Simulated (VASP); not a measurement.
# AlBSb3P2 (R-3m) in VASP: single point with PBE

Aim: the single point of AlBSb3P2 with PBE.

Program: VASP 6.6.1. These are calculated values, not measurements. Logs are shortened: lines on timing, memory, paths and dates and some standing lists are left out, and cuts for length are marked.

### 1 The cell of the first run

Symmetry: R-3m, No. 166, trigonal system. The conventional cell has a = 6.937 Å, b = 6.937 Å, c = 11.698 Å, α = 90.00°, β = 90.00°, γ = 120.00°. Within 2.9 Å of Al (site symmetry -3m) lie 2 P at 2.21 Å. Within 3.7 Å of B (site symmetry -3m) lie 6 Sb at 2.79 Å and 2 P at 3.64 Å. Sb (site symmetry 2/m) has 2 P at 2.62 Å and 2 B at 2.79 Å and 4 Sb at 3.47 Å and 2 Al at 3.47 Å within 3.5 Å. P (site symmetry 3m) has 1 Al at 2.21 Å and 3 Sb at 2.62 Å within 2.9 Å.

The cell was generated, and may not be a known phase.

### 2 Single point, PBE

Contents of INCAR:

```
ALGO     = Normal         # electronic algorithm
EDIFF    = 1E-6           # SCF threshold, eV
ENCUT    = 500            # plane-wave cutoff, eV
GGA      = PE             # functional
GGA_COMPAT= False        
ISIF     = 2              # what is computed and relaxed
ISMEAR   = 0              # smearing method
LASPH    = True           # aspherical terms in the spheres
LCHARG   = False          # write CHGCAR
LREAL    = False          # projectors in reciprocal space
LWAVE    = False          # write WAVECAR
NBANDS   = 24             # bands
NELM     = 120            # most SCF steps
PREC     = Accurate       # precision mode
SIGMA    = 0.2            # smearing width, eV
```

Contents of KPOINTS:

```
k-points
0
Gamma
  4 4 4
```

Contents of POSCAR:

```
AlBSb3P2
1.0
    3.4683823090      2.0024714597      3.8993978374
   -3.4683823090      2.0024714597      3.8993978374
    0.0000000000     -4.0049429195      3.8993978374
Al B Sb P
1 1 3 2
Direct
    0.0000000000      0.0000000000      0.0000000000
    0.5000000000      0.5000000000      0.5000000000
    0.5000000000      0.5000000000      0.0000000000
    0.0000000000      0.5000000000      0.5000000000
    0.5000000000      0.0000000000      0.5000000000
    0.8110781796      0.8110781796      0.8110781796
    0.1889218204      0.1889218204      0.1889218204
```

Potentials or basis: VASP PAW PBE potentials, release 64 (Al, B, Sb, P).

The run is started by

```bash
cat potpaw_PBE.64/Al/POTCAR potpaw_PBE.64/B/POTCAR potpaw_PBE.64/Sb/POTCAR potpaw_PBE.64/P/POTCAR > POTCAR
mpirun -np 1 vasp_std > vasp.out
```

OUTCAR:

```text
EDIFF = 1E-6
   ENCUT = 500
   GGA = PE
   ISIF = 2
   ISMEAR = 0
   LASPH = True
   LREAL = False
   NELM = 120
   PREC = Accurate

 ion  position               nearest neighbor table
   1  0.000  0.000  0.000-   6 2.21   7 2.21   4 3.47   5 3.47   4 3.47   5 3.47   3 3.47   3 3.47

   2  0.500  0.500  0.500-   4 2.79   5 2.79   5 2.79   4 2.79   3 2.79   3 2.79
   3  0.500  0.500  0.000-   6 2.62   7 2.62   2 2.79   2 2.79   4 3.47   5 3.47   5 3.47   4 3.47
                             1 3.47   1 3.47
   4  0.000  0.500  0.500-   6 2.62   7 2.62   2 2.79   2 2.79   3 3.47   1 3.47   1 3.47   3 3.47
                             5 3.47   5 3.47
   5  0.500  0.000  0.500-   6 2.62   7 2.62   2 2.79   2 2.79   3 3.47   1 3.47   3 3.47   1 3.47
                             4 3.47   4 3.47
   6  0.811  0.811  0.811-   1 2.21   3 2.62   4 2.62   5 2.62
   7  0.189  0.189  0.189-   1 2.21   3 2.62   4 2.62   5 2.62

  LATTYP: Found a trigonal (rhomboedric) cell.
 ALAT       =     5.5897111985
 COS(alpha) =     0.2299743703

  Lattice vectors:

 A1 = (   3.4683823090,   2.0024714597,   3.8993978374)
 A2 = (  -3.4683823090,   2.0024714597,   3.8993978374)
 A3 = (   0.0000000000,  -4.0049429195,   3.8993978374)

Analysis of symmetry for initial positions (statically):
=====================================================================
 Subroutine PRICEL returns:
 Original cell was already a primitive cell.

 Routine SETGRP: Setting up the symmetry group for a
 trigonal (rhombohedral) supercell.

 Subroutine GETGRP returns: Found 12 space group operations
 (whereof 12 operations were pure point group operations)
 out of a pool of 12 trial point group operations.

The static configuration has the point symmetry D_3d.

Analysis of symmetry for dynamics (positions and initial velocities):
=====================================================================
 Subroutine PRICEL returns:
 Original cell was already a primitive cell.

 Routine SETGRP: Setting up the symmetry group for a
 trigonal (rhombohedral) supercell.

 Subroutine GETGRP returns: Found 12 space group operations
 (whereof 12 operations were pure point group operations)
 out of a pool of 12 trial point group operations.

The dynamic configuration has the point symmetry D_3d.

 Subroutine INISYM returns: Found 12 space group operations
 (whereof 12 operations are pure point group operations),
 and found     1 'primitive' translations

----------------------------------------------------------------------------------------

                                     Primitive cell

  volume of cell :     162.4958

  direct lattice vectors                    reciprocal lattice vectors
     3.468382309  2.002471460  3.899397837     0.144159425  0.083230483  0.085483284
    -3.468382309  2.002471460  3.899397837    -0.144159425  0.083230483  0.085483284
     0.000000000 -4.004942920  3.899397837     0.000000000 -0.166460966  0.085483284

  length of vectors
     5.589711198  5.589711198  5.589711199     0.187127350  0.187127350  0.187127350

  position of ions in fractional coordinates (direct lattice)
     0.000000000  0.000000000  0.000000000
     0.500000000  0.500000000  0.500000000
     0.500000000  0.500000000  0.000000000
     0.000000000  0.500000000  0.500000000
     0.500000000  0.000000000  0.500000000
     0.811078180  0.811078180  0.811078180
     0.188921820  0.188921820  0.188921820

  ion indices of the primitive-cell ions
   primitive index   ion index
                 1           1
                 2           2
                 3           3
                 4           4
                 5           5
                 6           6
                 7           7

----------------------------------------------------------------------------------------

 KPOINTS: k-points

Automatic generation of k-mesh.
 Grid dimensions read from file:
 generate k-points for:    4    4    4

 Generating k-lattice:

  Cartesian coordinates                     Fractional coordinates (reciprocal lattice)
     0.036039856  0.020807621  0.021370821     0.250000000  0.000000000  0.000000000
    -0.036039856  0.020807621  0.021370821     0.000000000  0.250000000  0.000000000
     0.000000000 -0.041615241  0.021370821     0.000000000  0.000000000  0.250000000

  Length of vectors
     0.046781837  0.046781837  0.046781837

  Shift w.r.t. Gamma in fractional coordinates (k-lattice)
     0.000000000  0.000000000  0.000000000

 Subroutine IBZKPT returns following result:
 ===========================================

 Found     13 irreducible k-points:

 Following reciprocal coordinates:
            Coordinates               Weight
  0.000000  0.000000  0.000000      1.000000
  0.250000  0.000000  0.000000      6.000000
  0.500000  0.000000  0.000000      3.000000
  0.250000  0.250000  0.000000      6.000000
  0.500000  0.250000  0.000000     12.000000
 -0.250000  0.250000  0.000000      6.000000
  0.500000  0.500000  0.000000      3.000000
  0.250000  0.250000  0.250000      2.000000
  0.500000  0.250000  0.250000      6.000000
 -0.250000  0.250000  0.250000      6.000000
  0.500000  0.500000  0.250000      6.000000
 -0.250000  0.500000  0.250000      6.000000
  0.500000  0.500000  0.500000      1.000000
   k-points           NKPTS =     13   k-points in BZ     NKDIM =     13   number of bands    NBANDS=     24
   number of dos      NEDOS =    301   number of ions     NIONS =      7
   total plane-waves  NPLWV =  74088
   dimension x,y,z NGX =    42 NGY =   42 NGZ =   42
   dimension x,y,z NGXF=    84 NGYF=   84 NGZF=   84
   ions per type =               1   1   3   2
   NGX,Y,Z   is equivalent  to a cutoff of  12.49, 12.49, 12.49 a.u.
   NGXF,Y,Z  is equivalent  to a cutoff of  24.98, 24.98, 24.98 a.u.
 SYSTEM =  unknown system
   PREC   = accura    normal or accurate (medium, high low for compatibility)
   ISTART =      0    job   : 0-new  1-cont  2-samecut
   ICHARG =      2    charge: 1-file 2-atom 10-const
   ISPIN  =      1    spin polarized calculation?
   LNONCOLLINEAR =      F non collinear calculations
   LSORBIT =      F    spin-orbit coupling
   LASPH  =      T    aspherical Exc in radial PAW
   ENCUT  =  500.0 eV  36.75 Ry    6.06 a.u.  10.19 10.19 10.19*2*pi/ulx,y,z
   NELM   =    120;   NELMIN=  2; NELMDL= -5     # of ELM steps
   EDIFF  = 0.1E-05   stopping-criterion for ELM
   LREAL  =      F    real-space projection
   EDIFFG = 0.1E-04   stopping-criterion for IOM
   NSW    =      0    number of steps for IOM
   IBRION =     -1    ionic relax: 0-MD 1-quasi-New 2-CG
   NFREE  =      0    steps in history (QN), initial steepest desc. (CG)
   ISIF   =      2    stress and relaxation
   ISYM   =      2    0-nonsym 1-usesym 2-fastsym
   POTIM  = 0.5000    time-step for ionic-motion
   TEBEG  =    0.0;   TEEND  =   0.0 temperature during run
   PSTRESS=    0.0 pullay stress
   NELECT =      31.0000    total number of electrons
   NUPDOWN=      -1.0000    fix difference up-down
   EMIN   =  10.00;   EMAX   =-10.00  energy-range for DOS
   EFERMI =   0.00;   METHOD = LEGACY
   ISMEAR =     0;   SIGMA  =   0.20  broadening in eV -4-tet -1-fermi 0-gaus
   EFERMI_NEDOS =   21; number of points for ismear=-14 and -15
   IALGO  =     38    algorithm
   IMIX   =      4    mixing-type and parameters
     AMIX     =   0.40;   BMIX     =  1.00
     AMIX_MAG =   1.60;   BMIX_MAG =  1.00
  volume/ion in A,a.u.               =      23.21       156.65
  Fermi-wavevector in a.u.,A,eV,Ry     =   0.942428  1.780930 12.084285  0.888170
  Thomas-Fermi vector in A             =   2.070036
   LORBIT       =      0    0 simple, 1 ext, 2 COOP (PROOUT), +10 PAW based schemes
   GGA     = PE    functional components
   LHFCALC =     F    Hartree Fock is set to
   AEXX    =    0.0000 exact exchange contribution
   IVDW    =     0    specifies the selected vdW correction
   LEPSILON=     F    determine dielectric tensor
   LRPA    =     F    only Hartree local field effects (RPA)
 non-spin polarized calculation
 Gauss-broadening in eV      SIGMA  =   0.20
  energy-cutoff  :      500.00
  volume of cell :      162.50
 maximum number of plane-waves:      4142
 NGX is ok and might be reduce to    42

 number of electron      30.9999996 magnetization

 Free energy of the ion-electron system (eV)
  ---------------------------------------------------
  ext. energy  EPLUGINS =         0.00000000
  ---------------------------------------------------
  free energy    TOTEN  =       -28.57341815 eV

  energy without entropy =      -28.49377991  energy(sigma->0) =      -28.53359903

 E-fermi :   5.9743     XC(G=0):  -9.6068

 val. band max:        5.8421303861   @ k =   0.2500   0.2500   0.2500
 cond. band min:       6.0252894037   @ k =  -0.2500   0.2500   0.2500
 fundamental gap:      0.1831590176
 Fermi energy:         5.9743072296

 k-point     1 :       0.0000    0.0000    0.0000
  band No.  band energies     occupation
      1      -6.8471      2.00000
      2      -4.6274      2.00000
      3      -2.5279      2.00000
      4      -2.5279      2.00000
      5      -2.2766      2.00000
      6       0.6360      2.00000
[... 16 lines left out ...]
     23      10.7873      0.00000
     24      10.9395      0.00000

 k-point     2 :       0.2500    0.0000    0.0000
  band No.  band energies     occupation
      1      -6.6063      2.00000
      2      -5.0570      2.00000
      3      -2.5153      2.00000
      4      -2.5040      2.00000
      5      -2.2777      2.00000
      6       0.1406      2.00000
[... 16 lines left out ...]
     23      10.2357      0.00000
     24      11.4119      0.00000
[... 268 lines left out ...]
     23       9.6337      0.00000
     24      10.4867      0.00000

 k-point    13 :       0.5000    0.5000    0.5000
  band No.  band energies     occupation
      1      -5.9451      2.00000
      2      -5.0220      2.00000
      3      -3.0278      2.00000
      4      -2.8695      2.00000
      5      -2.8695      2.00000
      6      -1.4853      2.00000
[... 16 lines left out ...]
     23       9.3527      0.00000
     24       9.4341      0.00000

------------------------ aborting loop because EDIFF is reached ----------------------------------------

  FORCE on cell =-STRESS in cart. coord.  units (eV):
  Direction    XX          YY          ZZ          XY          YZ          ZX
  --------------------------------------------------------------------------------------
  -------------------------------------------------------------------------------------
  Total        0.3679825      0.3679825     -0.1974750      0.0000000      0.0000000     -0.0000000
  in kB        3.6282371      3.6282371     -1.9470654      0.0000000      0.0000000     -0.0000000
  external PRESSURE =       1.7698029 kB  Pullay stress =       0.0000000 kB

 VOLUME and BASIS-vectors are now :
 -----------------------------------------------------------------------------
  energy-cutoff  :      500.00
  volume of cell :      162.50
      direct lattice vectors                 reciprocal lattice vectors
     3.468382309  2.002471460  3.899397837     0.144159425  0.083230483  0.085483284
    -3.468382309  2.002471460  3.899397837    -0.144159425  0.083230483  0.085483284
     0.000000000 -4.004942920  3.899397837     0.000000000 -0.166460966  0.085483284

 POSITION                                       TOTAL-FORCE (eV/Angst)
 -----------------------------------------------------------------------------------
      0.00000      0.00000      0.00000        -0.000000     -0.000000     -0.000000
      0.00000     -0.00000      5.84910        -0.000000     -0.000000      0.000000
      0.00000      2.00247      3.89940        -0.000000     -0.000000      0.000000
     -1.73419     -1.00124      3.89940         0.000000     -0.000000     -0.000000
      1.73419     -1.00124      3.89940         0.000000     -0.000000      0.000000
      0.00000     -0.00000      9.48815        -0.000000     -0.000000      0.030855
      0.00000     -0.00000      2.21004        -0.000000      0.000000     -0.030855
 -----------------------------------------------------------------------------------
    total drift:                               -0.000000      0.000000     -0.000000

  FREE ENERGIE OF THE ION-ELECTRON SYSTEM (eV)
  ---------------------------------------------------
  free  energy   TOTEN  =       -28.5734181476 eV

  energy  without entropy=      -28.4937799143  energy(sigma->0) =      -28.53359903
```

Wall time 50 s (1 thread of Intel Xeon (Emerald Rapids), shared host); peak memory 0.28 GiB.

What came out:

| Item | Value |
| --- | --- |
| Free energy | -28.5734 eV |
| Pressure | 0.2 GPa |
| Largest force | 0.031 eV/Å |
| Band gap on the k mesh | zero (an odd number of electrons rules out a gap without spin polarisation) |

Forces on the atoms (eV/Å):
```
Al   0.000  0.000  0.000
B    0.000  0.000  0.000
Sb   0.000  0.000  0.000
Sb   0.000  0.000  0.000
Sb   0.000  0.000  0.000
P    0.000  0.000  0.031
P    0.000  0.000 -0.031
```

Caveat: spin-orbit coupling is left out, which moves the levels of the heavy elements; an odd number of electrons without spin polarisation forces a metal; a magnetic or distorted state may lie lower.

The gap in the log of VASP goes by the Fermi energy; the results here count the filled bands.